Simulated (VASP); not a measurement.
## Fe8CSe8 (a cell with a defect): single point with PBE

System: Fe8CSe8 (a cell with a defect).

```
Fe Se C
1.0
    -3.63600   -6.29774    0.00000
     5.45400   -3.14887    0.00000
     0.00000    0.00000    5.94600
Fe Se C
8 8 1
Direct
  0.73546 0.46732 0.92571
  0.78524 0.51502 0.51269
  0.49645 0.07182 0.92111
  0.50205 0.02732 0.51095
  0.26838 0.46868 0.92340
  0.20922 0.52149 0.50762
  0.00146 0.99116 0.04550
  0.00126 0.90540 0.47801
  0.49840 0.36106 0.30696
  0.50204 0.71018 0.74854
  0.26233 0.83229 0.24521
  0.20706 0.13421 0.73554
  0.99846 0.33585 0.22427
  0.00005 0.67322 0.80376
  0.74080 0.82880 0.24657
  0.79247 0.12986 0.74081
  0.50353 0.36108 0.95819
```

- Program: VASP 6.6.1
- Task: single point
- Functional: PBE
- Potentials or basis: VASP PAW PBE potentials, release 64 (Fe, Se, C)
- Cutoff: 520 eV
- k mesh: 2 × 2 × 2
- Occupations: gaussian, width 0.05 eV
- Spin: collinear spin
- Starting moments: [2.81, 1.8, 2.26, 1.97, 2.81, 1.81, 2.59, 0.92, 0.0, 0.0, 0.0, 0.0, 0.07, 0.0, 0.0, 0.0, -0.14] μB
- Dipole correction: no
- Further INCAR settings: ALGO = Normal; EDIFF = 1e-06; NBANDS = 76

| Item | Value |
| --- | --- |
| Pressure | 1.3 GPa |
| Largest force | 1.340 eV/Å |
| Net moment | 18.85 μB per cell |
| Site moments | Fe +2.11, +2.85, +2.09, +2.55, +2.16, +2.84, +1.02, +2.58; Se +0.02, +0.03, +0.01, +0.07 (each value once); C -0.10 μB |
| Valence electrons inside the program's atomic spheres | Fe 7.29, 6.88, 7.28, 7.00, 7.25, 6.89, 7.18, 7.06; Se 3.82, 3.83, 3.84, 3.85, 3.90 (each value once); C 2.39 |

Forces on the atoms (eV/Å):
```
Fe  -0.413 -0.706 -0.399
Fe   0.068 -0.423 -0.188
Fe  -0.301  0.240 -0.121
Fe  -0.477  0.267 -0.574
Fe   0.136  0.548 -0.417
Fe   0.287  0.112 -0.154
Fe   0.119 -0.066  0.110
Fe  -0.227  0.146 -0.125
Se  -0.037  0.032  0.989
Se  -0.464  0.312  0.019
Se   0.200 -0.163 -0.107
Se   0.109 -0.143 -0.167
Se  -0.067  0.062  0.041
Se   0.105 -0.147  0.104
Se   0.277 -0.121 -0.093
Se   0.269 -0.029 -0.188
C    0.416  0.080  1.271
```

Stress tensor (GPa, compression positive):
```
 2.44 -0.26  0.03
-0.26  2.66 -0.05
 0.03 -0.05 -1.13
```

Levels at points of the mesh, in eV from the Fermi level:
Spin up:
```csv
k point,band 65,band 66,band 67,band 68,band 69,band 70
"(0.00, 0.00, 0.00)",-0.38,-0.29,-0.16,0.14,0.29,0.52
"(0.50, 0.00, 0.00)",-0.58,-0.56,-0.36,-0.21,0.30,0.32
"(0.00, 0.50, 0.00)",-0.50,-0.21,0.22,0.48,0.50,0.74
"(0.50, 0.50, 0.00)",-0.39,-0.32,-0.14,-0.03,0.34,0.47
"(0.00, 0.00, 0.50)",-0.21,-0.06,0.24,0.32,0.35,0.50
"(0.50, 0.00, 0.50)",-0.39,-0.32,-0.15,0.18,0.26,0.29
"(0.00, 0.50, 0.50)",-0.49,-0.44,-0.36,-0.08,-0.03,0.16
"(0.50, 0.50, 0.50)",-0.65,-0.61,-0.40,-0.36,-0.03,0.38
```
Spin down:
```
           k point  band 45  band 46  band 47  band 48  band 49  band 50  band 51  band 52  band 53  band 54
(0.00, 0.00, 0.00)    -0.31    -0.25    -0.21    -0.13    -0.08     0.08     0.13     0.25     0.36     0.39
(0.50, 0.00, 0.00)    -0.28    -0.19    -0.15    -0.09     0.01     0.08     0.13     0.24     0.33     0.40
(0.00, 0.50, 0.00)    -0.29    -0.25    -0.21    -0.10     0.00     0.13     0.17     0.22     0.30     0.36
(0.50, 0.50, 0.00)    -0.24    -0.21    -0.11    -0.08    -0.01     0.14     0.27     0.30     0.36     0.40
(0.00, 0.00, 0.50)    -0.44    -0.28    -0.25    -0.17    -0.03     0.18     0.22     0.27     0.30     0.35
(0.50, 0.00, 0.50)    -0.37    -0.33    -0.22     0.01     0.05     0.10     0.15     0.22     0.30     0.35
(0.00, 0.50, 0.50)    -0.39    -0.37    -0.30    -0.24    -0.11     0.14     0.25     0.32     0.37     0.41
(0.50, 0.50, 0.50)    -0.41    -0.33    -0.24    -0.19    -0.08     0.09     0.14     0.23     0.34     0.35
```

Run time: 19 min on 1 thread of Intel Xeon 8259CL, with other jobs on the host, peak memory 0.57 GiB.

Caveat: the k points lie up to 0.53 Å⁻¹ apart. With open d or f shells a metallic result of PBE can be an artefact of self-interaction; +U or a hybrid may open a gap.
